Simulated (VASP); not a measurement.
# Sr2MgAl3 (P6_3/mmc) in VASP: relaxation of the atoms with PBE

Aim: the relaxation of the atoms of Sr2MgAl3 with PBE.

Everything below comes from runs of VASP 6.6.1. Logs are shortened: lines on timing, memory, paths and dates and some standing lists are left out, and cuts for length are marked.

**1. The cell of the first run**

It takes space group P6_3/mmc (No. 194, hexagonal). The conventional cell has a = 6.370 Å, b = 6.370 Å, c = 10.140 Å, α = 90.00°, β = 90.00°, γ = 120.00°. Sr (site symmetry 3m) has 9 Al at 3.64 to 3.72 Å and 3 Mg at 3.73 Å and 4 Sr at 3.86 to 3.87 Å within 4.8 Å. Mg (site symmetry -3m) has 6 Al at 3.13 Å and 6 Sr at 3.73 Å within 4.1 Å. Within 4.1 Å of Al (site symmetry mm2) lie 2 Mg at 3.13 Å and 4 Al at 3.18 to 3.19 Å and 6 Sr at 3.64 to 3.72 Å.

**2. Relaxation of the atoms, PBE**

File INCAR:

```
ALGO = Normal
EDIFF = 1E-6
EDIFFG = -0.02
ENCUT = 520
GGA = PE
IBRION = 2
ISIF = 2
ISMEAR = -1
KPAR = 4
LASPH = T
LCHARG = F
LREAL = F
LWAVE = F
NELM = 80
NSW = 80
PREC = Accurate
SIGMA = 0.05
```

File KPOINTS:

```
k-points
0
Gamma
  6 6 4
```

File POSCAR:

```
Sr2MgAl3
1.0
    6.3699020700      0.0000000000      0.0000000000
   -3.1849510350      5.5164970122      0.0000000000
    0.0000000000      0.0000000000     10.1400000000
Sr Mg Al
4 2 6
Direct
    0.3333333333      0.6666666667      0.0596200000
    0.6666666667      0.3333333333      0.5596200000
    0.3333333333      0.6666666667      0.4403800000
    0.6666666667      0.3333333333      0.9403800000
    0.0000000000      0.0000000000      0.0000000000
    0.0000000000      0.0000000000      0.5000000000
    0.8336000000      0.6672000000      0.2500000000
    0.1664000000      0.8336000000      0.7500000000
    0.3328000000      0.1664000000      0.2500000000
    0.1664000000      0.3328000000      0.7500000000
    0.8336000000      0.1664000000      0.2500000000
    0.6672000000      0.8336000000      0.7500000000
```

Potentials or basis: VASP PAW PBE potentials, release 64 (Sr_sv, Mg, Al).

On the command line:

```sh
> cat potpaw_PBE.64/Sr_sv/POTCAR potpaw_PBE.64/Mg/POTCAR potpaw_PBE.64/Al/POTCAR > POTCAR
> mpirun -np 4 vasp_std > vasp.out
```

OUTCAR:

```text
EDIFF = 1E-6
   EDIFFG = -0.02
   ENCUT = 520
   GGA = PE
   IBRION = 2
   ISIF = 2
   ISMEAR = -1
   LASPH = T
   LREAL = F
   NELM = 80
   NSW = 80
   PREC = Accurate

 ion  position               nearest neighbor table
   1  0.333  0.667  0.060-   8 3.64  10 3.64  12 3.64   9 3.72   7 3.72  11 3.72  11 3.72   9 3.72
                             7 3.72   5 3.73   5 3.73   5 3.73   3 3.86   4 3.87   4 3.87   4 3.87
   2  0.667  0.333  0.560-  11 3.64   7 3.64   9 3.64  12 3.72  10 3.72   8 3.72   8 3.72  12 3.72
                            10 3.72   6 3.73   6 3.73   6 3.73   4 3.86   3 3.87   3 3.87   3 3.87
   3  0.333  0.667  0.440-   8 3.64  10 3.64  12 3.64   9 3.72   7 3.72  11 3.72  11 3.72   9 3.72
                             7 3.72   6 3.73   6 3.73   6 3.73   1 3.86   2 3.87   2 3.87   2 3.87
   4  0.667  0.333  0.940-  11 3.64   7 3.64   9 3.64  12 3.72  10 3.72   8 3.72   8 3.72  12 3.72
                            10 3.72   5 3.73   5 3.73   5 3.73   2 3.86   1 3.87   1 3.87   1 3.87
   5  0.000  0.000  0.000-   7 3.13  10 3.13   9 3.13  12 3.13  11 3.13   8 3.13   1 3.73   4 3.73
                             1 3.73   4 3.73   4 3.73   1 3.73
   6  0.000  0.000  0.500-   7 3.13  10 3.13   9 3.13  12 3.13  11 3.13   8 3.13   2 3.73   3 3.73
                             3 3.73   2 3.73   2 3.73   3 3.73
   7  0.834  0.667  0.250-   5 3.13   6 3.13   9 3.18  11 3.18  11 3.19   9 3.19   2 3.64   4 3.64
                             3 3.72   1 3.72   3 3.72   1 3.72
   8  0.166  0.834  0.750-   5 3.13   6 3.13  10 3.18  12 3.18  10 3.19  12 3.19   3 3.64   1 3.64
                             4 3.72   2 3.72   2 3.72   4 3.72
   9  0.333  0.166  0.250-   5 3.13   6 3.13   7 3.18  11 3.18   7 3.19  11 3.19   2 3.64   4 3.64
                             3 3.72   1 3.72   1 3.72   3 3.72
  10  0.166  0.333  0.750-   5 3.13   6 3.13   8 3.18  12 3.18  12 3.19   8 3.19   1 3.64   3 3.64
                             2 3.72   4 3.72   4 3.72   2 3.72
  11  0.834  0.166  0.250-   5 3.13   6 3.13   7 3.18   9 3.18   7 3.19   9 3.19   4 3.64   2 3.64
                             1 3.72   3 3.72   3 3.72   1 3.72
  12  0.667  0.834  0.750-   5 3.13   6 3.13  10 3.18   8 3.18  10 3.19   8 3.19   1 3.64   3 3.64
                             2 3.72   4 3.72   2 3.72   4 3.72

  LATTYP: Found a hexagonal cell.
 ALAT       =     6.3699020700
 C/A-ratio  =     1.5918612074

  Lattice vectors:

 A1 = (   6.3699020700,   0.0000000000,   0.0000000000)
 A2 = (  -3.1849510350,   5.5164970122,   0.0000000000)
 A3 = (   0.0000000000,   0.0000000000,  10.1400000000)

Analysis of symmetry for initial positions (statically):
=====================================================================
 Subroutine PRICEL returns:
 Original cell was already a primitive cell.

 Routine SETGRP: Setting up the symmetry group for a
 hexagonal supercell.

 Subroutine GETGRP returns: Found 24 space group operations
 (whereof 12 operations were pure point group operations)
 out of a pool of 24 trial point group operations.

The static configuration has the point symmetry D_3d.
 The point group associated with its full space group is D_6h.

Analysis of symmetry for dynamics (positions and initial velocities):
=====================================================================
 Subroutine PRICEL returns:
 Original cell was already a primitive cell.

 Routine SETGRP: Setting up the symmetry group for a
 hexagonal supercell.

 Subroutine GETGRP returns: Found 24 space group operations
 (whereof 12 operations were pure point group operations)
 out of a pool of 24 trial point group operations.

The dynamic configuration has the point symmetry D_3d.
 The point group associated with its full space group is D_6h.

 Subroutine INISYM returns: Found 24 space group operations
 (whereof 12 operations are pure point group operations),
 and found     1 'primitive' translations

----------------------------------------------------------------------------------------

                                     Primitive cell

  volume of cell :     356.3150

  direct lattice vectors                    reciprocal lattice vectors
     6.369902070  0.000000000  0.000000000     0.156988285  0.090637228  0.000000000
    -3.184951035  5.516497012  0.000000000     0.000000000  0.181274457  0.000000000
     0.000000000  0.000000000 10.140000000     0.000000000  0.000000000  0.098619329

  length of vectors
     6.369902070  6.369902070 10.140000000     0.181274457  0.181274457  0.098619329

  position of ions in fractional coordinates (direct lattice)
     0.333333333  0.666666667  0.059620000
     0.666666667  0.333333333  0.559620000
     0.333333333  0.666666667  0.440380000
     0.666666667  0.333333333  0.940380000
     0.000000000  0.000000000  0.000000000
     0.000000000  0.000000000  0.500000000
     0.833600000  0.667200000  0.250000000
     0.166400000  0.833600000  0.750000000
     0.332800000  0.166400000  0.250000000
     0.166400000  0.332800000  0.750000000
     0.833600000  0.166400000  0.250000000
     0.667200000  0.833600000  0.750000000

  ion indices of the primitive-cell ions
   primitive index   ion index
                 1           1
                 2           2
                 3           3
                 4           4
                 5           5
                 6           6
                 7           7
                 8           8
                 9           9
                10          10
                11          11
                12          12

----------------------------------------------------------------------------------------

 KPOINTS: k-points

Automatic generation of k-mesh.
 Grid dimensions read from file:
 generate k-points for:    6    6    4

 Generating k-lattice:

  Cartesian coordinates                     Fractional coordinates (reciprocal lattice)
     0.026164714  0.015106205  0.000000000     0.166666667 -0.000000000  0.000000000
     0.000000000  0.030212409  0.000000000     0.000000000  0.166666667  0.000000000
     0.000000000  0.000000000  0.024654832     0.000000000  0.000000000  0.250000000

  Length of vectors
     0.030212409  0.030212409  0.024654832

  Shift w.r.t. Gamma in fractional coordinates (k-lattice)
     0.000000000  0.000000000  0.000000000

 Subroutine IBZKPT returns following result:
 ===========================================

 Found     21 irreducible k-points:

 Following reciprocal coordinates:
            Coordinates               Weight
  0.000000  0.000000  0.000000      1.000000
  0.166667 -0.000000  0.000000      6.000000
  0.333333  0.000000  0.000000      6.000000
  0.500000  0.000000  0.000000      3.000000
  0.166667  0.166667  0.000000      6.000000
  0.333333  0.166667  0.000000     12.000000
[... 13 lines left out ...]
  0.333333  0.166667  0.500000     12.000000
  0.333333  0.333333  0.500000      2.000000
   k-points           NKPTS =     21   k-points in BZ     NKDIM =     21   number of bands    NBANDS=     38
   number of dos      NEDOS =    301   number of ions     NIONS =     12
   total plane-waves  NPLWV = 184320
   dimension x,y,z NGX =    48 NGY =   48 NGZ =   80
   dimension x,y,z NGXF=    96 NGYF=   96 NGZF=  160
   ions per type =               4   2   6
   NGX,Y,Z   is equivalent  to a cutoff of  12.53, 12.53, 13.12 a.u.
   NGXF,Y,Z  is equivalent  to a cutoff of  25.05, 25.05, 26.23 a.u.
 SYSTEM =  unknown system
   PREC   = accura    normal or accurate (medium, high low for compatibility)
   ISTART =      0    job   : 0-new  1-cont  2-samecut
   ICHARG =      2    charge: 1-file 2-atom 10-const
   ISPIN  =      1    spin polarized calculation?
   LNONCOLLINEAR =      F non collinear calculations
   LSORBIT =      F    spin-orbit coupling
   LASPH  =      T    aspherical Exc in radial PAW
   ENCUT  =  520.0 eV  38.22 Ry    6.18 a.u.  11.84 11.84 18.85*2*pi/ulx,y,z
   NELM   =     80;   NELMIN=  2; NELMDL= -5     # of ELM steps
   EDIFF  = 0.1E-05   stopping-criterion for ELM
   LREAL  =      F    real-space projection
   EDIFFG = -.2E-01   stopping-criterion for IOM
   NSW    =     80    number of steps for IOM
   IBRION =      2    ionic relax: 0-MD 1-quasi-New 2-CG
   NFREE  =      1    steps in history (QN), initial steepest desc. (CG)
   ISIF   =      2    stress and relaxation
   ISYM   =      2    0-nonsym 1-usesym 2-fastsym
   POTIM  = 0.5000    time-step for ionic-motion
   TEBEG  =    0.0;   TEEND  =   0.0 temperature during run
   PSTRESS=    0.0 pullay stress
   NELECT =      62.0000    total number of electrons
   NUPDOWN=      -1.0000    fix difference up-down
   EMIN   =  10.00;   EMAX   =-10.00  energy-range for DOS
   EFERMI =   0.00;   METHOD = LEGACY
   ISMEAR =    -1;   SIGMA  =   0.05  broadening in eV -4-tet -1-fermi 0-gaus
   EFERMI_NEDOS =   21; number of points for ismear=-14 and -15
   IALGO  =     38    algorithm
   IMIX   =      4    mixing-type and parameters
     AMIX     =   0.40;   BMIX     =  1.00
     AMIX_MAG =   1.60;   BMIX_MAG =  1.00
  volume/ion in A,a.u.               =      29.69       200.38
  Fermi-wavevector in a.u.,A,eV,Ry     =   0.913960  1.727135 11.365267  0.835324
  Thomas-Fermi vector in A             =   2.038532
   LORBIT       =      0    0 simple, 1 ext, 2 COOP (PROOUT), +10 PAW based schemes
   GGA     = PE    functional components
   LHFCALC =     F    Hartree Fock is set to
   AEXX    =    0.0000 exact exchange contribution
   IVDW    =     0    specifies the selected vdW correction
   LEPSILON=     F    determine dielectric tensor
   LRPA    =     F    only Hartree local field effects (RPA)
 conjugate gradient relaxation of ions
 non-spin polarized calculation
  energy-cutoff  :      520.00
  volume of cell :      356.31
 maximum number of plane-waves:      9630
 NGX is ok and might be reduce to    48

--------------------------------------- Ionic step        1  -------------------------------------------

 number of electron      61.9999999 magnetization

 Free energy of the ion-electron system (eV)
  ---------------------------------------------------
  ext. energy  EPLUGINS =         0.00000000
  ---------------------------------------------------
  free energy    TOTEN  =       -33.39634908 eV

  energy without entropy =      -33.31929846  energy(sigma->0) =      -33.35782377

------------------------ aborting loop because EDIFF is reached ----------------------------------------

  FORCE on cell =-STRESS in cart. coord.  units (eV):
  Direction    XX          YY          ZZ          XY          YZ          ZX
  --------------------------------------------------------------------------------------
  -------------------------------------------------------------------------------------
  Total       -9.7060597     -9.7060597    -11.3115358      0.0000000      0.0000000      0.0000000
  in kB      -43.6434869    -43.6434869    -50.8625415      0.0000000      0.0000000      0.0000000
  external PRESSURE =     -46.0498384 kB  Pullay stress =       0.0000000 kB
[... 261 lines left out ...]
  energy  without entropy=      -33.3868097077  energy(sigma->0) =      -33.42614966

--------------------------------------- Ionic step        7  -------------------------------------------

 number of electron      61.9999999 magnetization

 Free energy of the ion-electron system (eV)
  ---------------------------------------------------
  ext. energy  EPLUGINS =         0.00000000
  ---------------------------------------------------
  free energy    TOTEN  =       -33.46806147 eV

  energy without entropy =      -33.39012487  energy(sigma->0) =      -33.42909317

 E-fermi :   3.1377     XC(G=0):  -8.5283

 val. band max:        3.1290008704   @ k =   0.0000   0.0000   0.5000
 cond. band min:       3.1796625569   @ k =   0.1667   0.1667   0.2500
 fundamental gap:      0.0506616865
 Fermi energy:         3.1376776445

 k-point     1 :       0.0000    0.0000    0.0000
  band No.  band energies     occupation
      1     -32.6909      2.00000
      2     -32.6760      2.00000
      3     -32.6691      2.00000
      4     -32.6542      2.00000
      5     -14.8260      2.00000
      6     -14.8250      2.00000
[... 889 lines left out ...]
  FREE ENERGIE OF THE ION-ELECTRON SYSTEM (eV)
  ---------------------------------------------------
  free  energy   TOTEN  =       -33.4680614723 eV

  energy  without entropy=      -33.3901248672  energy(sigma->0) =      -33.42909317

 reached required accuracy - stopping structural energy minimisation
```

It took 7.7 min on 4 MPI ranks of Intel Xeon Platinum 8259CL at 2.50GHz (Skylake/Cascade Lake), shared host; peak memory 0.65 GiB.

Results:

| Property | Result |
| --- | --- |
| Free energy | -33.4681 eV |
| Energy gained by relaxing | 6.0 meV/atom |
| Ionic steps | 7 |
| Pressure after relaxing | -4.7 GPa |
| Largest force after relaxing | 0.012 eV/Å |
| Band gap on the k mesh | zero (bands 31 and 32 overlap by 1.20 eV) |

Forces on the atoms (eV/Å):
```
Sr   0.000  0.000 -0.012
Sr   0.000  0.000 -0.012
Sr   0.000  0.000  0.012
Sr   0.000  0.000  0.012
Mg   0.000  0.000  0.000
Mg   0.000  0.000  0.000
Al   0.000  0.002  0.000
Al  -0.001  0.001  0.000
Al  -0.001 -0.001  0.000
Al   0.000 -0.002  0.000
Al   0.001 -0.001  0.000
Al   0.001  0.001  0.000
```

Stress tensor (GPa, compression positive):
```
-4.61  0.00  0.00
 0.00 -4.61  0.00
 0.00  0.00 -4.87
```

The path:
| step | energy change (eV) | largest force (eV/Å) | pressure (GPa) |
| --- | --- | --- | --- |
| 1 | 0.0000 | 0.1777 | -4.60 |
| 2 | -0.0111 | 0.1572 | -4.63 |
| 3 | -0.0383 | 0.1105 | -4.68 |
| 4 | -0.0643 | 0.0650 | -4.73 |
| 5 | -0.0646 | 0.0699 | -4.73 |
| 6 | -0.0691 | 0.0463 | -4.72 |
| 7 | -0.0717 | 0.0120 | -4.70 |

Final structure:
```xyz
12
Lattice="6.3699 0.0000 0.0000 -3.1850 5.5165 0.0000 0.0000 0.0000 10.1400" Properties=species:S:1:pos:R:3 pbc="T T T"
Sr    0.0000    3.6777    0.6834
Sr    3.1850    1.8388    5.7534
Sr    0.0000    3.6777    4.3866
Sr    3.1850    1.8388    9.4566
Mg    0.0000    0.0000    0.0000
Mg    0.0000    0.0000    5.0700
Al    3.1850    3.5812    2.5350
Al   -1.5089    4.5488    7.6050
Al    1.6761    0.9677    2.5350
Al    0.0000    1.9353    7.6050
Al    4.6938    0.9677    2.5350
Al    1.5089    4.5488    7.6050
```

Levels at points of the mesh, in eV from the Fermi level:
| k point | band 29 | band 30 | band 31 | band 32 | band 33 | band 34 |
| --- | --- | --- | --- | --- | --- | --- |
| (0.00, 0.00, 0.00) | -1.05 | -1.05 | -0.62 | -0.62 | -0.05 | 0.65 |
| (0.50, 0.00, 0.00) | -0.37 | 0.31 | 0.33 | 0.80 | 1.01 | 1.06 |
| (0.00, 0.00, 0.50) | -1.21 | -1.21 | -0.01 | -0.01 | -0.01 | -0.01 |
| (0.50, 0.00, 0.50) | -0.07 | -0.07 | 0.57 | 0.57 | 0.79 | 0.79 |

The gap in the log of VASP goes by the Fermi energy; the results here count the filled bands.